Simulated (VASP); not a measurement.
Wanted: the native input for a VASP 6.6.1 run.

* Task: single point
* Functional: PBEsol
* Potentials or basis: VASP PAW PBE potentials, release 64 (Rh_pv)
* Cutoff: 500 eV
* k mesh: 12 × 12 × 12
* Occupations: fermi-dirac, width 0.1 eV
* Spin: no spin polarisation
* Dipole correction: no
* Further INCAR settings: ALGO = Normal; EDIFF = 1e-06; NBANDS = 14

The structure of Rh lies in POSCAR:

```
Rh
1.0
    0.0000000000      2.0124790000      2.0124790000
    2.0124790000      0.0000000000      2.0124790000
    2.0124790000      2.0124790000      0.0000000000
Rh
1
Direct
    0.0000000000      0.0000000000      0.0000000000
```

The input as run:

INCAR

```
  PREC = Accurate
  ENCUT = 500
  EDIFF = 1E-6
  ISMEAR = -1
  SIGMA = 0.1
  LREAL = False
  LASPH = True
  NELM = 120
  ALGO = Normal
  ISIF = 2
  LWAVE = False
  LCHARG = False
  GGA = PS
  NBANDS = 14
  GGA_COMPAT = False
```

KPOINTS

```
regular mesh
0
Gamma
  12 12 12
```

Potentials or basis: VASP PAW PBE potentials, release 64 (Rh_pv).

Command:

```bash
$ cat potpaw_PBE.64/Rh_pv/POTCAR > POTCAR
$ mpirun -np 1 vasp_std > vasp.out
```

Results of the run:

```
Pressure : -33.7 GPa
```

Caveat: the PAW data sets were made with another functional, which shifts forces and pressure a little.

Run time: 18 s on 1 thread of Intel Xeon 8259CL, with other jobs on the host, peak memory 0.15 GiB.
